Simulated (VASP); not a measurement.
# NaTaO (P-6m2) in VASP: further runs

NaTaO is run at these levels: PBE; tasks: single point.

All numbers are computed with VASP 6.6.1; they aren't measurements. Logs are shortened: lines on timing, memory, paths and dates and some standing lists are left out, and cuts for length are marked.

## 1. The cell of the first run

The structure is hexagonal, space group P-6m2 (No. 187). Conventional cell: a = 3.450 Å, b = 3.450 Å, c = 5.636 Å, α = 90.00°, β = 90.00°, γ = 120.00°. Within 3.7 Å of Na (site symmetry -6m2) lie 2 O at 2.82 Å and 6 Na at 3.45 Å and 6 Ta at 3.45 Å. Ta (site symmetry -6m2) has 3 O at 1.99 Å within 2.6 Å. O (site symmetry -6m2) has 3 Ta at 1.99 Å within 2.6 Å.

The cell was generated, and may not be a known phase.

## 2. Single point, PBE

INCAR reads:

```
SYSTEM = NaTaO
ALGO     = Normal         ! electronic algorithm
EDIFF    = 1E-6           ! SCF threshold, eV
ENCUT    = 600            ! plane-wave cutoff, eV
GGA      = PE             ! functional
GGA_COMPAT= .FALSE.      
ISIF     = 2              ! what is computed and relaxed
ISMEAR   = 0              ! smearing method
LASPH    = .TRUE.         ! aspherical terms in the spheres
LCHARG   = .FALSE.        ! write CHGCAR
LREAL    = .FALSE.        ! projectors in reciprocal space
LWAVE    = .FALSE.        ! write WAVECAR
NBANDS   = 19             ! bands
NELM     = 120            ! most SCF steps
PREC     = Accurate       ! precision mode
SIGMA    = 0.2            ! smearing width, eV
```

KPOINTS reads:

```
k-points
0
G
  6 6 5
  0 0 0
```

POSCAR reads:

```
NaTaO
1.0
    3.4496719364      0.0000000000      0.0000000000
   -1.7248359682      2.9875035317      0.0000000000
    0.0000000000      0.0000000000      5.6360214313
Na Ta O
1 1 1
Direct
    0.0000000000      0.0000000000      0.5000000000
    0.6666666667      0.3333333333      0.0000000000
    0.0000000000      0.0000000000      0.0000000000
```

Potentials or basis: VASP PAW PBE potentials, release 64 (Na_pv, Ta_pv, O).

Run with:

```bash
> cat potpaw_PBE.64/Na_pv/POTCAR potpaw_PBE.64/Ta_pv/POTCAR potpaw_PBE.64/O/POTCAR > POTCAR
> mpirun -np 1 vasp_std > vasp.out
```

OUTCAR:

```text
SYSTEM = NaTaO
   EDIFF = 1E-6
   ENCUT = 600
   GGA = PE
   ISIF = 2
   ISMEAR = 0
   LASPH = .TRUE.
   LREAL = .FALSE.
   NELM = 120
   PREC = Accurate

 ion  position               nearest neighbor table
   1  0.000  0.000  0.500-
   2  0.667  0.333  0.000-   3 1.99   3 1.99   3 1.99
   3  0.000  0.000  0.000-   2 1.99   2 1.99   2 1.99

  LATTYP: Found a hexagonal cell.
 ALAT       =     3.4496719364
 C/A-ratio  =     1.6337847584

  Lattice vectors:

 A1 = (   3.4496719364,   0.0000000000,   0.0000000000)
 A2 = (  -1.7248359682,   2.9875035317,   0.0000000000)
 A3 = (   0.0000000000,   0.0000000000,   5.6360214313)

Analysis of symmetry for initial positions (statically):
=====================================================================
 Subroutine PRICEL returns:
 Original cell was already a primitive cell.

 Routine SETGRP: Setting up the symmetry group for a
 hexagonal supercell.

 Subroutine GETGRP returns: Found 12 space group operations
 (whereof 12 operations were pure point group operations)
 out of a pool of 24 trial point group operations.

The static configuration has the point symmetry D_3h.

Analysis of symmetry for dynamics (positions and initial velocities):
=====================================================================
 Subroutine PRICEL returns:
 Original cell was already a primitive cell.

 Routine SETGRP: Setting up the symmetry group for a
 hexagonal supercell.

 Subroutine GETGRP returns: Found 12 space group operations
 (whereof 12 operations were pure point group operations)
 out of a pool of 24 trial point group operations.

The dynamic configuration has the point symmetry D_3h.

 Subroutine INISYM returns: Found 12 space group operations
 (whereof 12 operations are pure point group operations),
 and found     1 'primitive' translations

----------------------------------------------------------------------------------------

                                     Primitive cell

  volume of cell :      58.0843

  direct lattice vectors                    reciprocal lattice vectors
     3.449671936  0.000000000  0.000000000     0.289882638  0.167363819  0.000000000
    -1.724835968  2.987503532  0.000000000     0.000000000  0.334727638  0.000000000
     0.000000000  0.000000000  5.636021431     0.000000000  0.000000000  0.177430127

  length of vectors
     3.449671936  3.449671936  5.636021431     0.334727638  0.334727638  0.177430127

  position of ions in fractional coordinates (direct lattice)
     0.000000000  0.000000000  0.500000000
     0.666666667  0.333333333  0.000000000
     0.000000000  0.000000000  0.000000000

  ion indices of the primitive-cell ions
   primitive index   ion index
                 1           1
                 2           2
                 3           3

----------------------------------------------------------------------------------------

 KPOINTS: k-points

Automatic generation of k-mesh.
 Grid dimensions read from file:
 generate k-points for:    6    6    5

 Generating k-lattice:

  Cartesian coordinates                     Fractional coordinates (reciprocal lattice)
     0.048313773  0.027893970  0.000000000     0.166666667  0.000000000  0.000000000
     0.000000000  0.055787940  0.000000000     0.000000000  0.166666667  0.000000000
     0.000000000  0.000000000  0.035486025     0.000000000  0.000000000  0.200000000

  Length of vectors
     0.055787940  0.055787940  0.035486025

  Shift w.r.t. Gamma in fractional coordinates (k-lattice)
     0.000000000  0.000000000  0.000000000

 Subroutine IBZKPT returns following result:
 ===========================================

 Found     21 irreducible k-points:

 Following reciprocal coordinates:
            Coordinates               Weight
  0.000000  0.000000  0.000000      1.000000
  0.166667  0.000000  0.000000      6.000000
  0.333333  0.000000  0.000000      6.000000
  0.500000  0.000000  0.000000      3.000000
  0.166667  0.166667  0.000000      6.000000
  0.333333  0.166667  0.000000     12.000000
[... 13 lines left out ...]
  0.333333  0.166667  0.400000     24.000000
  0.333333  0.333333  0.400000      4.000000
   k-points           NKPTS =     21   k-points in BZ     NKDIM =     21   number of bands    NBANDS=     19
   number of dos      NEDOS =    301   number of ions     NIONS =      3
   total plane-waves  NPLWV =  37632
   dimension x,y,z NGX =    28 NGY =   28 NGZ =   48
   dimension x,y,z NGXF=    56 NGYF=   56 NGZF=   96
   ions per type =               1   1   1
   NGX,Y,Z   is equivalent  to a cutoff of  13.49, 13.49, 14.16 a.u.
   NGXF,Y,Z  is equivalent  to a cutoff of  26.99, 26.99, 28.32 a.u.
 SYSTEM =  NaTaO
   PREC   = accura    normal or accurate (medium, high low for compatibility)
   ISTART =      0    job   : 0-new  1-cont  2-samecut
   ICHARG =      2    charge: 1-file 2-atom 10-const
   ISPIN  =      1    spin polarized calculation?
   LNONCOLLINEAR =      F non collinear calculations
   LSORBIT =      F    spin-orbit coupling
   LASPH  =      T    aspherical Exc in radial PAW
   ENCUT  =  600.0 eV  44.10 Ry    6.64 a.u.   6.89  6.89 11.26*2*pi/ulx,y,z
   NELM   =    120;   NELMIN=  2; NELMDL= -5     # of ELM steps
   EDIFF  = 0.1E-05   stopping-criterion for ELM
   LREAL  =      F    real-space projection
   EDIFFG = 0.1E-04   stopping-criterion for IOM
   NSW    =      0    number of steps for IOM
   IBRION =     -1    ionic relax: 0-MD 1-quasi-New 2-CG
   NFREE  =      0    steps in history (QN), initial steepest desc. (CG)
   ISIF   =      2    stress and relaxation
   ISYM   =      2    0-nonsym 1-usesym 2-fastsym
   POTIM  = 0.5000    time-step for ionic-motion
   TEBEG  =    0.0;   TEEND  =   0.0 temperature during run
   PSTRESS=    0.0 pullay stress
   NELECT =      24.0000    total number of electrons
   NUPDOWN=      -1.0000    fix difference up-down
   EMIN   =  10.00;   EMAX   =-10.00  energy-range for DOS
   EFERMI =   0.00;   METHOD = LEGACY
   ISMEAR =     0;   SIGMA  =   0.20  broadening in eV -4-tet -1-fermi 0-gaus
   EFERMI_NEDOS =   21; number of points for ismear=-14 and -15
   IALGO  =     38    algorithm
   IMIX   =      4    mixing-type and parameters
     AMIX     =   0.40;   BMIX     =  1.00
     AMIX_MAG =   1.60;   BMIX_MAG =  1.00
  volume/ion in A,a.u.               =      19.36       130.66
  Fermi-wavevector in a.u.,A,eV,Ry     =   1.219342  2.304223 20.229081  1.486796
  Thomas-Fermi vector in A             =   2.354598
   LORBIT       =      0    0 simple, 1 ext, 2 COOP (PROOUT), +10 PAW based schemes
   GGA     = PE    functional components
   LHFCALC =     F    Hartree Fock is set to
   AEXX    =    0.0000 exact exchange contribution
   IVDW    =     0    specifies the selected vdW correction
   LEPSILON=     F    determine dielectric tensor
   LRPA    =     F    only Hartree local field effects (RPA)
 non-spin polarized calculation
 Gauss-broadening in eV      SIGMA  =   0.20
  energy-cutoff  :      600.00
  volume of cell :       58.08
 maximum number of plane-waves:      1965
 NGX is ok and might be reduce to    28
   NGX = 13   NGY = 13   NGZ = 23

 number of electron      24.0000007 magnetization

 Free energy of the ion-electron system (eV)
  ---------------------------------------------------
  ext. energy  EPLUGINS =         0.00000000
  ---------------------------------------------------
  free energy    TOTEN  =       -20.22510456 eV

  energy without entropy =      -20.18782520  energy(sigma->0) =      -20.20646488

 E-fermi :   3.0900     XC(G=0):  -9.4110

 val. band max:        3.0674153326   @ k =   0.3333   0.0000   0.4000
 cond. band min:       3.1246487808   @ k =   0.5000   0.0000   0.4000
 fundamental gap:      0.0572334482
 Fermi energy:         3.0900005570

 k-point     1 :       0.0000    0.0000    0.0000
  band No.  band energies     occupation
      1     -32.6287      2.00000
      2     -32.6287      2.00000
      3     -32.4060      2.00000
      4     -21.0660      2.00000
      5     -21.0189      2.00000
      6     -21.0189      2.00000
[... 11 lines left out ...]
     18       8.8263      0.00000
     19      15.1287      0.00000

 k-point     2 :       0.1667    0.0000    0.0000
  band No.  band energies     occupation
      1     -32.7249      2.00000
      2     -32.6467      2.00000
      3     -32.3989      2.00000
      4     -21.0637      2.00000
      5     -21.0346      2.00000
      6     -21.0225      2.00000
[... 11 lines left out ...]
     18       8.2037      0.00000
     19      12.0876      0.00000

 k-point     3 :       0.3333    0.0000    0.0000
  band No.  band energies     occupation
      1     -32.9103      2.00000
      2     -32.6824      2.00000
      3     -32.3847      2.00000
      4     -21.0659      2.00000
      5     -21.0593      2.00000
      6     -21.0298      2.00000
[... 11 lines left out ...]
     18       8.7405      0.00000
     19       9.5537      0.00000

 k-point     4 :       0.5000    0.0000    0.0000
  band No.  band energies     occupation
      1     -32.9998      2.00000
      2     -32.7001      2.00000
      3     -32.3776      2.00000
      4     -21.0814      2.00000
      5     -21.0570      2.00000
      6     -21.0334      2.00000
[... 11 lines left out ...]
     18       8.4757      0.00000
     19      11.8256      0.00000

 k-point     5 :       0.1667    0.1667    0.0000
  band No.  band energies     occupation
      1     -32.8512      2.00000
      2     -32.6877      2.00000
      3     -32.3883      2.00000
      4     -21.0604      2.00000
      5     -21.0551      2.00000
      6     -21.0310      2.00000
[... 11 lines left out ...]
     18       8.2562      0.00000
     19      10.6275      0.00000

 k-point     6 :       0.3333    0.1667    0.0000
  band No.  band energies     occupation
      1     -32.9649      2.00000
      2     -32.7373      2.00000
      3     -32.3776      2.00000
      4     -21.0733      2.00000
      5     -21.0570      2.00000
      6     -21.0415      2.00000
[... 11 lines left out ...]
     18       8.6390      0.00000
     19      10.2055      0.00000

 k-point     7 :       0.3333    0.3333    0.0000
  band No.  band energies     occupation
      1     -32.9621      2.00000
      2     -32.7957      2.00000
      3     -32.3741      2.00000
      4     -21.0626      2.00000
      5     -21.0618      2.00000
      6     -21.0559      2.00000
[... 11 lines left out ...]
     18       8.2218      0.00000
     19       9.3225      0.00000

 k-point     8 :       0.0000    0.0000    0.2000
  band No.  band energies     occupation
      1     -32.6287      2.00000
      2     -32.6287      2.00000
      3     -32.4060      2.00000
      4     -21.0690      2.00000
      5     -21.0189      2.00000
      6     -21.0189      2.00000
[... 190 lines left out ...]
 k-point    17 :       0.3333    0.0000    0.4000
  band No.  band energies     occupation
      1     -32.9104      2.00000
      2     -32.6824      2.00000
      3     -32.3848      2.00000
      4     -21.0656      2.00000
      5     -21.0632      2.00000
      6     -21.0298      2.00000
[... 11 lines left out ...]
     18       9.3922      0.00000
     19      11.2980      0.00000

 k-point    18 :       0.5000    0.0000    0.4000
  band No.  band energies     occupation
      1     -32.9998      2.00000
      2     -32.7001      2.00000
      3     -32.3777      2.00000
      4     -21.0810      2.00000
      5     -21.0600      2.00000
      6     -21.0335      2.00000
[... 11 lines left out ...]
     18       8.9107      0.00000
     19      10.2242      0.00000

 k-point    19 :       0.1667    0.1667    0.4000
  band No.  band energies     occupation
      1     -32.8512      2.00000
      2     -32.6877      2.00000
      3     -32.3883      2.00000
      4     -21.0649      2.00000
      5     -21.0549      2.00000
      6     -21.0310      2.00000
[... 11 lines left out ...]
     18      10.4212      0.00000
     19      11.5042      0.00000

 k-point    20 :       0.3333    0.1667    0.4000
  band No.  band energies     occupation
      1     -32.9649      2.00000
      2     -32.7373      2.00000
      3     -32.3777      2.00000
      4     -21.0730      2.00000
      5     -21.0600      2.00000
      6     -21.0415      2.00000
[... 11 lines left out ...]
     18       8.9221      0.00000
     19      10.6318      0.00000

 k-point    21 :       0.3333    0.3333    0.4000
  band No.  band energies     occupation
      1     -32.9621      2.00000
      2     -32.7957      2.00000
      3     -32.3742      2.00000
      4     -21.0622      2.00000
      5     -21.0619      2.00000
      6     -21.0584      2.00000
[... 11 lines left out ...]
     18       9.0742      0.00000
     19      10.0903      0.00000

------------------------ aborting loop because EDIFF is reached ----------------------------------------

  FORCE on cell =-STRESS in cart. coord.  units (eV):
  Direction    XX          YY          ZZ          XY          YZ          ZX
  --------------------------------------------------------------------------------------
  -------------------------------------------------------------------------------------
  Total        0.1319605      0.1319605      0.0929304      0.0000000     -0.0000000      0.0000000
  in kB        3.6399525      3.6399525      2.5633584      0.0000000     -0.0000000      0.0000000
  external PRESSURE =       3.2810878 kB  Pullay stress =       0.0000000 kB

 VOLUME and BASIS-vectors are now :
 -----------------------------------------------------------------------------
  energy-cutoff  :      600.00
  volume of cell :       58.08
      direct lattice vectors                 reciprocal lattice vectors
     3.449671936  0.000000000  0.000000000     0.289882638  0.167363819  0.000000000
    -1.724835968  2.987503532  0.000000000     0.000000000  0.334727638  0.000000000
     0.000000000  0.000000000  5.636021431     0.000000000  0.000000000  0.177430127

 POSITION                                       TOTAL-FORCE (eV/Angst)
 -----------------------------------------------------------------------------------
      0.00000      0.00000      2.81801        -0.000000     -0.000000      0.000000
      1.72484      0.99583      0.00000         0.000000      0.000000      0.000000
      0.00000      0.00000      0.00000        -0.000000     -0.000000      0.000000
 -----------------------------------------------------------------------------------
    total drift:                                0.000001     -0.000000      0.000000

  FREE ENERGIE OF THE ION-ELECTRON SYSTEM (eV)
  ---------------------------------------------------
  free  energy   TOTEN  =       -20.2251045616 eV

  energy  without entropy=      -20.1878251950  energy(sigma->0) =      -20.20646488
```

It took 29 s on 1 thread of Intel Xeon 8259CL, shared host; peak memory 0.2 GiB.

What came out:

```yaml
Free_energy: -20.2251 eV
Pressure: 0.3 GPa
Band_gap_on_the_k_mesh: zero (bands 12 and 13 overlap by 1.71 eV)
```

Levels at points of the mesh, in eV from the Fermi level:
| k point | band 8 | band 9 | band 10 | band 11 | band 12 | band 13 | band 14 | band 15 | band 16 | band 17 |
| --- | --- | --- | --- | --- | --- | --- | --- | --- | --- | --- |
| (0.00, 0.00, 0.00) | -8.43 | -8.43 | -6.35 | -3.70 | 0.94 | 1.19 | 1.19 | 2.29 | 3.66 | 5.74 |
| (0.50, 0.00, 0.00) | -8.18 | -6.93 | -6.69 | -1.24 | -0.27 | 0.53 | 0.63 | 2.81 | 2.95 | 4.78 |

Caveat: spin-orbit coupling is left out, which moves the levels of the heavy elements.

## 3. Single point, PBE

This run uses another cell than the first one, of 19.96 Å³/atom.

INCAR reads:

```
PREC = Accurate ; ENCUT = 600
EDIFF = 1E-6 ; ISMEAR = 0
SIGMA = 0.2 ; LREAL = False
LASPH = True ; NELM = 120
ALGO = Normal ; ISIF = 2
LWAVE = False ; LCHARG = True
GGA = PE ; LELF = True
LVHAR = True ; NBANDS = 19
GGA_COMPAT = False
```

KPOINTS reads:

```
regular mesh
0
Gamma
  6 6 5
```

POSCAR reads:

```
NaTaO
1.0
    3.4450706029     -0.0000000027      0.0000000000
   -1.7225352991      2.9835186613      0.0000000000
    0.0000000000      0.0000000000      5.8264264915
Na Ta O
1 1 1
Direct
    0.0000000000      0.0000000000      0.0000000000
    0.6666666667      0.3333333333      0.5000000000
    0.3333333333      0.6666666667      0.5000000000
```

Potentials or basis: VASP PAW PBE potentials, release 64 (Na_pv, Ta_pv, O).

Run with:

```bash
> cat potpaw_PBE.64/Na_pv/POTCAR potpaw_PBE.64/Ta_pv/POTCAR potpaw_PBE.64/O/POTCAR > POTCAR
> mpirun -np 1 vasp_std > vasp.out
```

Wall time 34 s (1 thread of Intel Xeon 8259CL, shared host); peak memory 0.2 GiB.

The run converged. Its results:

```
Free energy            : -20.1409 eV
Pressure               : 0.3 GPa
Band gap on the k mesh : zero (bands 12 and 13 overlap by 1.70 eV)
```

Stress tensor (GPa, compression positive):
```
0.41 0.00 0.00
0.00 0.41 0.00
0.00 0.00 0.12
```

Levels at points of the mesh, in eV from the Fermi level:
```
           k point  band 9  band 10  band 11  band 12  band 13  band 14  band 15  band 16
(0.00, 0.00, 0.00)   -8.36    -6.17    -3.71     0.87     1.23     1.23     1.93     3.09
(0.50, 0.00, 0.00)   -6.76    -6.60    -1.20    -0.29     0.58     0.65     2.63     2.99
```

Caveat: spin-orbit coupling is left out, which moves the levels of the heavy elements.

[end of part 1 of 2]

The gap in the log of VASP goes by the Fermi energy; the results here count the filled bands.